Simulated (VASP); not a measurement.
# Al2Pt (Fm-3m) in VASP: single point with PBE

Aim: the single point of Al2Pt with PBE.

Program: VASP 6.6.1. These are calculated values, not measurements. Logs are shortened: lines on timing, memory, paths and dates and some standing lists are left out, and cuts for length are marked.

## Step 1: The cell of the first run

Symmetry: Fm-3m, No. 225, cubic system. The conventional cell has a = 5.946 Å, b = 5.946 Å, c = 5.946 Å, α = 90.00°, β = 90.00°, γ = 90.00°. Within 3.4 Å of Al (site symmetry -43m) lie 4 Pt at 2.57 Å and 6 Al at 2.97 Å. Within 3.4 Å of Pt (site symmetry m-3m) lie 8 Al at 2.57 Å.

## Step 2: Single point, PBE

POSCAR

```
Al2Pt
1.0
    0.0000000000      2.9731109863      2.9731109863
    2.9731109863      0.0000000000      2.9731109863
    2.9731109863      2.9731109863      0.0000000000
Al Pt
2 1
Direct
    0.2500000000      0.2500000000      0.2500000000
    0.7500000000      0.7500000000      0.7500000000
    0.0000000000      0.0000000000      0.0000000000
```

INCAR.step1

```
PREC = Accurate
ENCUT = 400
EDIFF = 1E-6
ISMEAR = 0
SIGMA = 0.1
LREAL = F
LASPH = T
NELM = 120
ALGO = Normal
ISIF = 2
LWAVE = F
LCHARG = T
LMAXMIX = 4
GGA = PE
NBANDS = 15
GGA_COMPAT = F
NEDOS = 2001
LORBIT = 11
```

KPOINTS.step1

```
Automatic mesh
0
Gamma
  10 10 10
```

INCAR.step2

```
PREC = Accurate
ENCUT = 400
EDIFF = 1E-6
ISMEAR = -5
SIGMA = 0.1
LREAL = F
LASPH = T
NELM = 120
ALGO = Normal
ISIF = 2
LWAVE = F
LCHARG = F
LMAXMIX = 4
GGA = PE
LORBIT = 10
NBANDS = 15
NEDOS = 2001
ICHARG = 11
GGA_COMPAT = F
```

KPOINTS.step2

```
Automatic mesh
0
Gamma
  15 15 15
```

Potentials or basis: VASP PAW PBE potentials, release 64 (Al, Pt).

Command:

```sh
> cat potpaw_PBE.64/Al/POTCAR potpaw_PBE.64/Pt/POTCAR > POTCAR
> cp INCAR.step1 INCAR
> cp KPOINTS.step1 KPOINTS
> mpirun -np 1 vasp_std > vasp.out
> cp INCAR.step2 INCAR
> cp KPOINTS.step2 KPOINTS
> mpirun -np 1 vasp_std > vasp.out
```

OUTCAR:

```text
PREC = Accurate
   ENCUT = 400
   EDIFF = 1E-6
   ISMEAR = -5
   LREAL = F
   LASPH = T
   NELM = 120
   ISIF = 2
   GGA = PE
   LORBIT = 10
   ICHARG = 11

 ion  position               nearest neighbor table
   1  0.250  0.250  0.250-   3 2.57   3 2.57   3 2.57   3 2.57   2 2.97   2 2.97   2 2.97   2 2.97
                             2 2.97   2 2.97
   2  0.750  0.750  0.750-   3 2.57   3 2.57   3 2.57   3 2.57   1 2.97   1 2.97   1 2.97   1 2.97
                             1 2.97   1 2.97
   3  0.000  0.000  0.000-   2 2.57   2 2.57   2 2.57   1 2.57   2 2.57   1 2.57   1 2.57   1 2.57

  LATTYP: Found a face centered cubic cell.
 ALAT       =     5.9462219726

  Lattice vectors:

 A1 = (   0.0000000000,   2.9731109863,   2.9731109863)
 A2 = (   2.9731109863,   0.0000000000,   2.9731109863)
 A3 = (   2.9731109863,   2.9731109863,   0.0000000000)

Analysis of symmetry for initial positions (statically):
=====================================================================
 Subroutine PRICEL returns:
 Original cell was already a primitive cell.

 Routine SETGRP: Setting up the symmetry group for a
 face centered cubic supercell.

 Subroutine GETGRP returns: Found 48 space group operations
 (whereof 48 operations were pure point group operations)
 out of a pool of 48 trial point group operations.

The static configuration has the point symmetry O_h .

Analysis of symmetry for dynamics (positions and initial velocities):
=====================================================================
 Subroutine PRICEL returns:
 Original cell was already a primitive cell.

 Routine SETGRP: Setting up the symmetry group for a
 face centered cubic supercell.

 Subroutine GETGRP returns: Found 48 space group operations
 (whereof 48 operations were pure point group operations)
 out of a pool of 48 trial point group operations.

The dynamic configuration has the point symmetry O_h .

 Subroutine INISYM returns: Found 48 space group operations
 (whereof 48 operations are pure point group operations),
 and found     1 'primitive' translations

----------------------------------------------------------------------------------------

                                     Primitive cell

  volume of cell :      52.5610

  direct lattice vectors                    reciprocal lattice vectors
     0.000000000  2.973110986  2.973110986    -0.168174011  0.168174011  0.168174011
     2.973110986  0.000000000  2.973110986     0.168174011 -0.168174011  0.168174011
     2.973110986  2.973110986  0.000000000     0.168174011  0.168174011 -0.168174011

  length of vectors
     4.204613879  4.204613879  4.204613879     0.291285932  0.291285932  0.291285932

  position of ions in fractional coordinates (direct lattice)
     0.250000000  0.250000000  0.250000000
     0.750000000  0.750000000  0.750000000
     0.000000000  0.000000000  0.000000000

  ion indices of the primitive-cell ions
   primitive index   ion index
                 1           1
                 2           2
                 3           3

----------------------------------------------------------------------------------------

 KPOINTS: Automatic mesh

Automatic generation of k-mesh.
 Grid dimensions read from file:
 generate k-points for:   15   15   15

 Generating k-lattice:

  Cartesian coordinates                     Fractional coordinates (reciprocal lattice)
    -0.011211601  0.011211601  0.011211601     0.066666667  0.000000000  0.000000000
     0.011211601 -0.011211601  0.011211601     0.000000000  0.066666667  0.000000000
     0.011211601  0.011211601 -0.011211601     0.000000000  0.000000000  0.066666667

  Length of vectors
     0.019419062  0.019419062  0.019419062

  Shift w.r.t. Gamma in fractional coordinates (k-lattice)
     0.000000000  0.000000000  0.000000000

 TETIRR: Found    484 inequivalent tetrahedra from    20250

 Subroutine IBZKPT returns following result:
 ===========================================

 Found    120 irreducible k-points:

 Following reciprocal coordinates:
            Coordinates               Weight
  0.000000  0.000000  0.000000      1.000000
  0.066667  0.000000  0.000000      8.000000
  0.133333  0.000000  0.000000      8.000000
  0.200000  0.000000  0.000000      8.000000
  0.266667  0.000000  0.000000      8.000000
  0.333333  0.000000  0.000000      8.000000
[... 16 lines left out ...]
  0.133333  0.133333  0.000000      6.000000
  0.200000  0.133333  0.000000     24.000000
 [... further k-points ...]
   k-points           NKPTS =    120   k-points in BZ     NKDIM =    120   number of bands    NBANDS=     15
   number of dos      NEDOS =   2001   number of ions     NIONS =      3
   total plane-waves  NPLWV =  21952
   dimension x,y,z NGX =    28 NGY =   28 NGZ =   28
   dimension x,y,z NGXF=    56 NGYF=   56 NGZF=   56
   ions per type =               2   1
   NGX,Y,Z   is equivalent  to a cutoff of  11.07, 11.07, 11.07 a.u.
   NGXF,Y,Z  is equivalent  to a cutoff of  22.14, 22.14, 22.14 a.u.
 SYSTEM =  unknown system
   PREC   = accura    normal or accurate (medium, high low for compatibility)
   ISTART =      0    job   : 0-new  1-cont  2-samecut
   ICHARG =     11    charge: 1-file 2-atom 10-const
   ISPIN  =      1    spin polarized calculation?
   LNONCOLLINEAR =      F non collinear calculations
   LSORBIT =      F    spin-orbit coupling
   LASPH  =      T    aspherical Exc in radial PAW
   ENCUT  =  400.0 eV  29.40 Ry    5.42 a.u.   6.86  6.86  6.86*2*pi/ulx,y,z
   NELM   =    120;   NELMIN=  2; NELMDL=  0     # of ELM steps
   EDIFF  = 0.1E-05   stopping-criterion for ELM
   LREAL  =      F    real-space projection
   EDIFFG = 0.1E-04   stopping-criterion for IOM
   NSW    =      0    number of steps for IOM
   IBRION =     -1    ionic relax: 0-MD 1-quasi-New 2-CG
   NFREE  =      0    steps in history (QN), initial steepest desc. (CG)
   ISIF   =      2    stress and relaxation
   ISYM   =      2    0-nonsym 1-usesym 2-fastsym
   POTIM  = 0.5000    time-step for ionic-motion
   TEBEG  =    0.0;   TEEND  =   0.0 temperature during run
   PSTRESS=    0.0 pullay stress
   NELECT =      16.0000    total number of electrons
   NUPDOWN=      -1.0000    fix difference up-down
   EMIN   =  10.00;   EMAX   =-10.00  energy-range for DOS
   EFERMI =   0.00;   METHOD = LEGACY
   ISMEAR =    -5;   SIGMA  =   0.10  broadening in eV -4-tet -1-fermi 0-gaus
   EFERMI_NEDOS =   21; number of points for ismear=-14 and -15
   IALGO  =     38    algorithm
   IMIX   =      4    mixing-type and parameters
     AMIX     =   0.40;   BMIX     =  1.00
     AMIX_MAG =   1.60;   BMIX_MAG =  1.00
  volume/ion in A,a.u.               =      17.52       118.23
  Fermi-wavevector in a.u.,A,eV,Ry     =   1.101270  2.081098 16.501078  1.212795
  Thomas-Fermi vector in A             =   2.237694
   LORBIT       =     10    0 simple, 1 ext, 2 COOP (PROOUT), +10 PAW based schemes
   GGA     = PE    functional components
   LHFCALC =     F    Hartree Fock is set to
   AEXX    =    0.0000 exact exchange contribution
   IVDW    =     0    specifies the selected vdW correction
   LEPSILON=     F    determine dielectric tensor
   LRPA    =     F    only Hartree local field effects (RPA)
 non-spin polarized calculation
 Fermi weights with tetrahedron method with Bloechl corrections
  energy-cutoff  :      400.00
  volume of cell :       52.56
 maximum number of plane-waves:       969

 number of electron      15.9999996 magnetization

 Free energy of the ion-electron system (eV)
  ---------------------------------------------------
  ext. energy  EPLUGINS =         0.00000000
  ---------------------------------------------------
  free energy    TOTEN  =       -16.25342467 eV

  energy without entropy =      -16.25342467  energy(sigma->0) =      -16.25342467

 E-fermi :   7.6935     XC(G=0): -10.6213

 val. band max:        7.7137538282   @ k =  -0.4000   0.2667   0.0000
 cond. band min:       7.6574107005   @ k =   0.3333   0.2667   0.0000
 fundamental gap:     -0.0563431278
 Fermi energy:         7.6935317226

 k-point     1 :       0.0000    0.0000    0.0000
  band No.  band energies     occupation
      1      -2.4144      2.00000
      2       2.7301      2.00000
      3       2.7301      2.00000
      4       2.7301      2.00000
      5       4.0658      2.00000
      6       4.0658      2.00000
      7      10.5017      0.00000
      8      11.4949      0.00000
      9      11.4949      0.00000
     10      11.4949      0.00000
     11      12.9926      0.00000
     12      12.9926      0.00000
     13      12.9926      0.00000
     14      13.9565      0.00000
     15      13.9565      0.00000

 k-point     2 :       0.0667    0.0000    0.0000
  band No.  band energies     occupation
      1      -2.3539      2.00000
      2       2.6923      2.00000
      3       2.7508      2.00000
      4       2.7508      2.00000
      5       4.0582      2.00000
      6       4.0582      2.00000
      7      10.3629      0.00000
      8      10.8280      0.00000
      9      11.2986      0.00000
     10      11.2986      0.00000
     11      13.2122      0.00000
     12      13.2122      0.00000
     13      13.5833      0.00000
     14      13.8301      0.00000
     15      13.8303      0.00000

 k-point     3 :       0.1333    0.0000    0.0000
  band No.  band energies     occupation
      1      -2.1742      2.00000
      2       2.5873      2.00000
      3       2.8078      2.00000
      4       2.8078      2.00000
      5       4.0418      2.00000
      6       4.0418      2.00000
      7       9.1327      0.00000
      8      10.8637      0.00000
      9      10.8637      0.00000
     10      10.8852      0.00000
     11      13.5220      0.00000
     12      13.5279      0.00000
     13      13.5279      0.00000
     14      13.7481      0.00000
     15      13.7481      0.00000

 k-point     4 :       0.2000    0.0000    0.0000
  band No.  band energies     occupation
      1      -1.8810      2.00000
      2       2.4351      2.00000
      3       2.8859      2.00000
      4       2.8859      2.00000
      5       4.0344      2.00000
      6       4.0344      2.00000
      7       7.7722      0.84576
      8      10.3426      0.00000
      9      10.3426      0.00000
     10      11.1439      0.00000
     11      13.2166      0.00000
     12      13.2647      0.00000
     13      13.2647      0.00000
     14      14.3889      0.00000
     15      14.3889      0.00000
[... 307 lines left out ...]
 k-point    22 :      -0.0667    0.0667    0.0000
  band No.  band energies     occupation
      1      -2.2536      2.00000
      2       2.6314      2.00000
      3       2.7839      2.00000
      4       2.7856      2.00000
      5       4.0175      2.00000
      6       4.0766      2.00000
      7       9.9899      0.00000
      8      10.0933      0.00000
      9      11.0316      0.00000
     10      11.4798      0.00000
     11      13.0003      0.00000
     12      13.4193      0.00000
     13      13.5202      0.00000
     14      13.7626      0.00000
     15      14.0768      0.00000

 k-point    23 :       0.1333    0.1333    0.0000
  band No.  band energies     occupation
      1      -2.0924      2.00000
      2       2.5309      2.00000
      3       2.8501      2.00000
      4       2.8501      2.00000
      5       3.9069      2.00000
      6       4.1401      2.00000
      7       9.8635      0.00000
      8       9.8635      0.00000
      9      10.0733      0.00000
     10      10.5448      0.00000
     11      12.4908      0.00000
     12      13.6239      0.00000
     13      14.2772      0.00000
     14      14.2772      0.00000
     15      14.9403      0.00000

 k-point    24 :       0.2000    0.1333    0.0000
  band No.  band energies     occupation
      1      -1.8742      2.00000
      2       2.4199      2.00000
      3       2.9212      2.00000
      4       2.9228      2.00000
      5       3.8358      2.00000
      6       4.1726      2.00000
      7       8.6107     -0.17245
      8       9.3781      0.00000
      9       9.8558      0.00000
     10      10.8340      0.00000
     11      12.2355      0.00000
     12      13.7674      0.00000
     13      14.3221      0.00000
     14      14.3890      0.00000
     15      15.5305      0.00000

 [... further k-points ...]
[... 5 lines left out ...]
  --------------------------------------------------------------------------------------
  -------------------------------------------------------------------------------------
  Total       -0.0969005     -0.0969005     -0.0969005     -0.0000000     -0.0000000      0.0000000
  in kB       -2.9537467     -2.9537467     -2.9537467     -0.0000000     -0.0000000      0.0000000
  external PRESSURE =      -2.9537467 kB  Pullay stress =       0.0000000 kB

 VOLUME and BASIS-vectors are now :
 -----------------------------------------------------------------------------
  energy-cutoff  :      400.00
  volume of cell :       52.56
      direct lattice vectors                 reciprocal lattice vectors
     0.000000000  2.973110986  2.973110986    -0.168174011  0.168174011  0.168174011
     2.973110986  0.000000000  2.973110986     0.168174011 -0.168174011  0.168174011
     2.973110986  2.973110986  0.000000000     0.168174011  0.168174011 -0.168174011

 POSITION                                       TOTAL-FORCE (eV/Angst)
 -----------------------------------------------------------------------------------
      1.48656      1.48656      1.48656         0.000000      0.000000      0.000000
      4.45967      4.45967      4.45967        -0.000000     -0.000000     -0.000000
      0.00000      0.00000      0.00000         0.000000     -0.000000      0.000000
 -----------------------------------------------------------------------------------
    total drift:                               -0.000000     -0.000000      0.000000

  FREE ENERGIE OF THE ION-ELECTRON SYSTEM (eV)
  ---------------------------------------------------
  free  energy   TOTEN  =       -16.2534246698 eV

  energy  without entropy=      -16.2534246698  energy(sigma->0) =      -16.25342467

 total charge

# of ion       s       p       d       tot
------------------------------------------
    1        0.400   0.356   0.000   0.756
    2        0.400   0.356   0.000   0.756
    3        0.825   0.702   8.150   9.677
--------------------------------------------------
tot          1.626   1.414   8.150  11.190
```

Wall time 47 s (1 thread of Intel Xeon 8259CL, shared host); peak memory 0.2 GiB.

Results:

- Valence electrons inside the program's atomic spheres: Al 0.76; Pt 9.68

Caveat: spin-orbit coupling is left out, which moves the levels of the heavy elements.
